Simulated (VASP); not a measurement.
# PbI2 (Cm) in VASP: a series of runs

PbI2 is run at these levels: LDA; tasks: single point.

Program: VASP 6.6.1. These are calculated values, not measurements. Logs are shortened: lines on timing, memory, paths and dates and some standing lists are left out, and cuts for length are marked.

## Step 1: The cell of the first run

Symmetry: Cm, No. 8, monoclinic system. Conventional cell: a = 7.889 Å, b = 4.555 Å, c = 6.977 Å, α = 90.00°, β = 90.00°, γ = 90.00°. Within 4.2 Å of Pb (site symmetry m) lie 6 I at 3.19 to 3.23 Å. Within 4.3 Å of I (site symmetry m) lie 3 Pb at 3.21 Å and 3 I at 4.20 to 4.22 Å. I (site symmetry m) has 3 Pb at 3.19 to 3.23 Å and 3 I at 4.20 to 4.22 Å within 4.3 Å.

## Step 2: Single point, LDA

INCAR

```
SYSTEM = PbI2
  PREC = Accurate
  ENCUT = 500
  EDIFF = 1E-6
  ISMEAR = 0
  SIGMA = 0.01
  LREAL = .False.
  LASPH = .True.
  NELM = 120
  ALGO = Normal
  ISIF = 2
  LWAVE = .False.
  LCHARG = .False.
  NBANDS = 21
  GGA_COMPAT = .False.
```

KPOINTS

```
regular mesh
0
Gamma
  6 6 4
  0 0 0
```

POSCAR

```
PbI2
1.0
    4.5550000000      0.0000000000      0.0000000000
   -2.2775000000      3.9447460000      0.0000000000
    0.0000000000      0.0000000000      6.9770000000
Pb I
1 2
Direct
    0.0000000000      0.0000000000      0.0000000000
    0.3333333333      0.6666666667      0.2650000000
    0.6698354385      0.3396708770      0.7350000000
```

Potentials or basis: VASP PAW LDA potentials, release 64 (Pb_d, I).

Run with:

```
$ cat potpaw_LDA.64/Pb_d/POTCAR potpaw_LDA.64/I/POTCAR > POTCAR
$ mpirun -np 1 vasp_std > vasp.out
```

OUTCAR:

```text
SYSTEM = PbI2
   PREC = Accurate
   ENCUT = 500
   EDIFF = 1E-6
   ISMEAR = 0
   LREAL = .False.
   LASPH = .True.
   NELM = 120
   ISIF = 2

 ion  position               nearest neighbor table
   1  0.000  0.000  0.000-   3 3.19   2 3.21   2 3.21   2 3.21   3 3.23   3 3.23
   2  0.333  0.667  0.265-   1 3.21   1 3.21   1 3.21
   3  0.670  0.340  0.735-   1 3.19   1 3.23   1 3.23

  LATTYP: Found a hexagonal cell.
 ALAT       =     4.5550000000
 C/A-ratio  =     1.5317233809

  Lattice vectors:

 A1 = (   4.5550000000,   0.0000000000,   0.0000000000)
 A2 = (  -2.2775000000,   3.9447460000,   0.0000000000)
 A3 = (   0.0000000000,   0.0000000000,   6.9770000000)

Analysis of symmetry for initial positions (statically):
=====================================================================
 Subroutine PRICEL returns:
 Original cell was already a primitive cell.

 Routine SETGRP: Setting up the symmetry group for a
 hexagonal supercell.

 Subroutine GETGRP returns: Found  2 space group operations
 (whereof  2 operations were pure point group operations)
 out of a pool of 24 trial point group operations.

The static configuration has the point symmetry C_1h.

Analysis of symmetry for dynamics (positions and initial velocities):
=====================================================================
 Subroutine PRICEL returns:
 Original cell was already a primitive cell.

 Routine SETGRP: Setting up the symmetry group for a
 hexagonal supercell.

 Subroutine GETGRP returns: Found  2 space group operations
 (whereof  2 operations were pure point group operations)
 out of a pool of 24 trial point group operations.

The dynamic configuration has the point symmetry C_1h.

 Subroutine INISYM returns: Found  2 space group operations
 (whereof  2 operations are pure point group operations),
 and found     1 'primitive' translations

----------------------------------------------------------------------------------------

                                     Primitive cell

  volume of cell :     125.3650

  direct lattice vectors                    reciprocal lattice vectors
     4.555000000  0.000000000  0.000000000     0.219538968  0.126750873  0.000000000
    -2.277500000  3.944746000  0.000000000     0.000000000  0.253501746  0.000000000
     0.000000000  0.000000000  6.977000000     0.000000000  0.000000000  0.143328078

  length of vectors
     4.555000000  4.555000247  6.977000000     0.253501760  0.253501746  0.143328078

  position of ions in fractional coordinates (direct lattice)
     0.000000000  0.000000000  0.000000000
     0.333333333  0.666666667  0.265000000
     0.669835439  0.339670877  0.735000000

  ion indices of the primitive-cell ions
   primitive index   ion index
                 1           1
                 2           2
                 3           3

----------------------------------------------------------------------------------------

 KPOINTS: regular mesh

Automatic generation of k-mesh.
 Grid dimensions read from file:
 generate k-points for:    6    6    4

 Generating k-lattice:

  Cartesian coordinates                     Fractional coordinates (reciprocal lattice)
     0.036589828  0.021125146  0.000000000     0.166666667 -0.000000000  0.000000000
     0.000000000  0.042250291  0.000000000     0.000000000  0.166666667  0.000000000
     0.000000000  0.000000000  0.035832019     0.000000000  0.000000000  0.250000000

  Length of vectors
     0.042250293  0.042250291  0.035832019

  Shift w.r.t. Gamma in fractional coordinates (k-lattice)
     0.000000000  0.000000000  0.000000000

 Subroutine IBZKPT returns following result:
 ===========================================

 Found     47 irreducible k-points:

 Following reciprocal coordinates:
            Coordinates               Weight
  0.000000  0.000000  0.000000      1.000000
  0.166667  0.000000  0.000000      4.000000
  0.000000  0.166667  0.000000      2.000000
  0.333333 -0.000000  0.000000      4.000000
  0.000000  0.333333  0.000000      2.000000
  0.500000  0.000000  0.000000      2.000000
[... 16 lines left out ...]
  0.500000  0.000000  0.250000      4.000000
  0.000000  0.500000  0.250000      2.000000
 [... further k-points ...]
   k-points           NKPTS =     47   k-points in BZ     NKDIM =     47   number of bands    NBANDS=     21
   number of dos      NEDOS =    301   number of ions     NIONS =      3
   total plane-waves  NPLWV =  69984
   dimension x,y,z NGX =    36 NGY =   36 NGZ =   54
   dimension x,y,z NGXF=    72 NGYF=   72 NGZF=  108
   ions per type =               1   2
   NGX,Y,Z   is equivalent  to a cutoff of  13.14, 13.14, 12.87 a.u.
   NGXF,Y,Z  is equivalent  to a cutoff of  26.28, 26.28, 25.73 a.u.
 SYSTEM =  PbI2
   PREC   = accura    normal or accurate (medium, high low for compatibility)
   ISTART =      0    job   : 0-new  1-cont  2-samecut
   ICHARG =      2    charge: 1-file 2-atom 10-const
   ISPIN  =      1    spin polarized calculation?
   LNONCOLLINEAR =      F non collinear calculations
   LSORBIT =      F    spin-orbit coupling
   LASPH  =      T    aspherical Exc in radial PAW
   ENCUT  =  500.0 eV  36.75 Ry    6.06 a.u.   8.30  8.30 12.72*2*pi/ulx,y,z
   NELM   =    120;   NELMIN=  2; NELMDL= -5     # of ELM steps
   EDIFF  = 0.1E-05   stopping-criterion for ELM
   LREAL  =      F    real-space projection
[... 7 lines left out ...]
   TEBEG  =    0.0;   TEEND  =   0.0 temperature during run
   PSTRESS=    0.0 pullay stress
   NELECT =      28.0000    total number of electrons
   NUPDOWN=      -1.0000    fix difference up-down
   EMIN   =  10.00;   EMAX   =-10.00  energy-range for DOS
   EFERMI =   0.00;   METHOD = LEGACY
   ISMEAR =     0;   SIGMA  =   0.01  broadening in eV -4-tet -1-fermi 0-gaus
   EFERMI_NEDOS =   21; number of points for ismear=-14 and -15
   IALGO  =     38    algorithm
   IMIX   =      4    mixing-type and parameters
     AMIX     =   0.40;   BMIX     =  1.00
     AMIX_MAG =   1.60;   BMIX_MAG =  1.00
  volume/ion in A,a.u.               =      41.79       282.00
  Fermi-wavevector in a.u.,A,eV,Ry     =   0.993273  1.877014 13.423399  0.986592
  Thomas-Fermi vector in A             =   2.125144
   LORBIT       =      0    0 simple, 1 ext, 2 COOP (PROOUT), +10 PAW based schemes
   GGA     = CA    functional components
   LHFCALC =     F    Hartree Fock is set to
   AEXX    =    0.0000 exact exchange contribution
   IVDW    =     0    specifies the selected vdW correction
   LEPSILON=     F    determine dielectric tensor
   LRPA    =     F    only Hartree local field effects (RPA)
 non-spin polarized calculation
 Gauss-broadening in eV      SIGMA  =   0.01
  energy-cutoff  :      500.00
  volume of cell :      125.36
 maximum number of plane-waves:      3200
 NGX is ok and might be reduce to    36
   NGX = 17   NGY = 17   NGZ = 25

 number of electron      28.0000000 magnetization

 Free energy of the ion-electron system (eV)
  ---------------------------------------------------
  ext. energy  EPLUGINS =         0.00000000
  ---------------------------------------------------
  free energy    TOTEN  =       -10.02669268 eV

  energy without entropy =      -10.02669268  energy(sigma->0) =      -10.02669268

 E-fermi :   2.5836     XC(G=0):  -8.5049

 val. band max:        2.4745627077   @ k =   0.0000   0.0000   0.5000
 cond. band min:       4.5024923218   @ k =   0.0000   0.0000   0.5000
 fundamental gap:      2.0279296141
 Fermi energy:         2.5836336368

 k-point     1 :       0.0000    0.0000    0.0000
  band No.  band energies     occupation
      1     -13.5953      2.00000
      2     -13.5950      2.00000
      3     -13.5752      2.00000
      4     -13.5674      2.00000
      5     -13.5670      2.00000
      6      -9.7983      2.00000
[... 13 lines left out ...]
     20      10.1345      0.00000
     21      10.3044      0.00000

 k-point     2 :       0.1667    0.0000    0.0000
  band No.  band energies     occupation
      1     -13.6059      2.00000
      2     -13.5922      2.00000
      3     -13.5723      2.00000
      4     -13.5686      2.00000
      5     -13.5653      2.00000
      6      -9.6727      2.00000
[... 13 lines left out ...]
     20       9.6815      0.00000
     21      10.3768      0.00000

 k-point     3 :       0.0000    0.1667    0.0000
  band No.  band energies     occupation
      1     -13.6057      2.00000
      2     -13.5924      2.00000
      3     -13.5732      2.00000
      4     -13.5680      2.00000
      5     -13.5650      2.00000
      6      -9.6728      2.00000
[... 13 lines left out ...]
     20       9.6857      0.00000
     21      10.3751      0.00000

 k-point     4 :       0.3333   -0.0000    0.0000
  band No.  band energies     occupation
      1     -13.6280      2.00000
      2     -13.5889      2.00000
      3     -13.5739      2.00000
      4     -13.5630      2.00000
      5     -13.5587      2.00000
      6      -9.3634      2.00000
[... 13 lines left out ...]
     20      10.5373      0.00000
     21      11.1549      0.00000

 k-point     5 :       0.0000    0.3333    0.0000
  band No.  band energies     occupation
      1     -13.6282      2.00000
      2     -13.5893      2.00000
      3     -13.5753      2.00000
      4     -13.5618      2.00000
      5     -13.5584      2.00000
      6      -9.3645      2.00000
[... 13 lines left out ...]
     20      10.5572      0.00000
     21      11.1390      0.00000
[... 382 lines left out ...]
     20       9.8069      0.00000
     21      10.6310      0.00000

 k-point    22 :       0.0000   -0.3333    0.2500
  band No.  band energies     occupation
      1     -13.6283      2.00000
      2     -13.5893      2.00000
      3     -13.5753      2.00000
      4     -13.5618      2.00000
      5     -13.5584      2.00000
      6      -9.3138      2.00000
[... 13 lines left out ...]
     20      10.9931      0.00000
     21      11.4055      0.00000

 k-point    23 :       0.5000    0.0000    0.2500
  band No.  band energies     occupation
      1     -13.6394      2.00000
      2     -13.5884      2.00000
      3     -13.5756      2.00000
      4     -13.5592      2.00000
      5     -13.5543      2.00000
      6      -9.1055      2.00000
[... 13 lines left out ...]
     20      10.9538      0.00000
     21      11.2138      0.00000

 k-point    24 :       0.0000    0.5000    0.2500
  band No.  band energies     occupation
      1     -13.6397      2.00000
      2     -13.5887      2.00000
      3     -13.5769      2.00000
      4     -13.5580      2.00000
      5     -13.5540      2.00000
      6      -9.1098      2.00000
[... 13 lines left out ...]
     20      10.9564      0.00000
     21      11.1801      0.00000

 [... further k-points ...]

------------------------ aborting loop because EDIFF is reached ----------------------------------------

  FORCE on cell =-STRESS in cart. coord.  units (eV):
  Direction    XX          YY          ZZ          XY          YZ          ZX
  --------------------------------------------------------------------------------------
  -------------------------------------------------------------------------------------
  Total       -0.8700035     -0.7411014     -0.7498882      0.0000000      0.1165901      0.0000000
  in kB      -11.1187366     -9.4713542     -9.5836500      0.0000000      1.4900337      0.0000000
  external PRESSURE =     -10.0579136 kB  Pullay stress =       0.0000000 kB

 VOLUME and BASIS-vectors are now :
 -----------------------------------------------------------------------------
  energy-cutoff  :      500.00
  volume of cell :      125.36
      direct lattice vectors                 reciprocal lattice vectors
     4.555000000  0.000000000  0.000000000     0.219538968  0.126750873  0.000000000
    -2.277500000  3.944746000  0.000000000     0.000000000  0.253501746  0.000000000
     0.000000000  0.000000000  6.977000000     0.000000000  0.000000000  0.143328078

 POSITION                                       TOTAL-FORCE (eV/Angst)
 -----------------------------------------------------------------------------------
      0.00000      0.00000      0.00000         0.000000      0.019334      0.001284
     -0.00000      2.62983      1.84891         0.000000      0.024736     -0.056651
      2.27750      1.33992      5.12809        -0.000000     -0.044070      0.055367
 -----------------------------------------------------------------------------------
    total drift:                                0.000000     -0.000020     -0.000042

  FREE ENERGIE OF THE ION-ELECTRON SYSTEM (eV)
  ---------------------------------------------------
  free  energy   TOTEN  =       -10.0266926818 eV

  energy  without entropy=      -10.0266926818  energy(sigma->0) =      -10.02669268
```

It took 40 s on 1 thread of Intel Xeon 6975P-C (Granite Rapids), shared host; peak memory 0.27 GiB.

What came out:

```
Free energy            : -10.0267 eV
Pressure               : -1.0 GPa
Largest force          : 0.071 eV/Å
Band gap on the k mesh : 2.03 eV
```

Forces on the atoms (eV/Å):
```
Pb   0.000  0.019  0.001
I    0.000  0.025 -0.057
I    0.000 -0.044  0.055
```

Stress tensor (GPa, compression positive):
```
-1.11  0.00  0.00
 0.00 -0.95  0.15
 0.00  0.15 -0.96
```

Levels at points of the mesh, in eV from the valence-band top:
| k point | band 12 | band 13 | band 14 | band 15 | band 16 | band 17 |
| --- | --- | --- | --- | --- | --- | --- |
| (0.00, 0.00, 0.00) | -0.92 | -0.92 | -0.70 | 2.30 | 3.23 | 3.27 |
| (0.50, 0.00, 0.00) | -1.61 | -0.77 | -0.38 | 2.71 | 3.60 | 4.64 |
| (0.00, 0.50, 0.00) | -1.58 | -0.76 | -0.38 | 2.71 | 3.60 | 4.69 |
| (0.00, 0.00, 0.50) | -0.74 | -0.74 | 0.00 | 2.03 | 3.04 | 3.08 |
| (0.50, 0.00, 0.50) | -1.37 | -1.14 | -0.67 | 3.07 | 3.62 | 4.07 |
| (0.00, 0.50, 0.50) | -1.38 | -1.14 | -0.65 | 3.12 | 3.64 | 4.07 |

Caveat: spin-orbit coupling is left out, which moves the levels of the heavy elements. A k mesh can miss the band edges.

## Step 3: Single point, LDA

INCAR

```
ALGO = Normal
EDIFF = 1E-6
ENCUT = 500
GGA_COMPAT = False
ISIF = 2
ISMEAR = 0
LASPH = True
LCHARG = False
LREAL = False
LWAVE = False
NBANDS = 21
NELM = 120
PREC = Accurate
SIGMA = 0.01
```

KPOINTS

```
k-points
0
Gamma
  6 6 4
```

Changes to POSCAR since step 2:

```diff
@@ -10,2 +10,2 @@
     0.3333333333      0.6666666667      0.2650000000
-    0.6698354385      0.3396708770      0.7350000000
+    0.6730042103      0.3460084207      0.7350000000
```

Potentials or basis: VASP PAW LDA potentials, release 64 (Pb_d, I).

Run with:

```
$ cat potpaw_LDA.64/Pb_d/POTCAR potpaw_LDA.64/I/POTCAR > POTCAR
$ mpirun -np 1 vasp_std > vasp.out
```

Wall time 37 s (1 thread of Intel Xeon 6975P-C (Granite Rapids), shared host); peak memory 0.27 GiB.

It converged, with:

* Free energy: -10.0250 eV
* Pressure: -1.0 GPa
* Largest force: 0.103 eV/Å
* Band gap on the k mesh: 2.03 eV

Forces in eV/Å, atoms in the order of the input:
```
Pb   0.000  0.040  0.005
I    0.000  0.050 -0.056
I    0.000 -0.090  0.051
```

Stress tensor (GPa, compression positive):
```
-1.19  0.00  0.00
 0.00 -0.86  0.30
 0.00  0.30 -0.95
```

Levels at points of the mesh, in eV from the valence-band top:
```csv
k point,band 11,band 12,band 13,band 14,band 15,band 16,band 17,band 18
"(0.00, 0.00, 0.00)",-0.99,-0.92,-0.91,-0.70,2.29,3.21,3.30,6.14
"(0.50, 0.00, 0.00)",-2.12,-1.62,-0.77,-0.38,2.70,3.61,4.63,4.92
"(0.00, 0.50, 0.00)",-2.10,-1.56,-0.76,-0.38,2.71,3.59,4.73,4.87
"(0.00, 0.00, 0.50)",-1.13,-0.74,-0.73,0.00,2.03,3.02,3.10,6.22
"(0.50, 0.00, 0.50)",-1.74,-1.37,-1.14,-0.68,3.06,3.61,4.08,5.68
"(0.00, 0.50, 0.50)",-1.78,-1.39,-1.14,-0.64,3.15,3.66,4.06,5.65
```

Caveat: spin-orbit coupling is left out, which moves the levels of the heavy elements. A k mesh can miss the band edges.
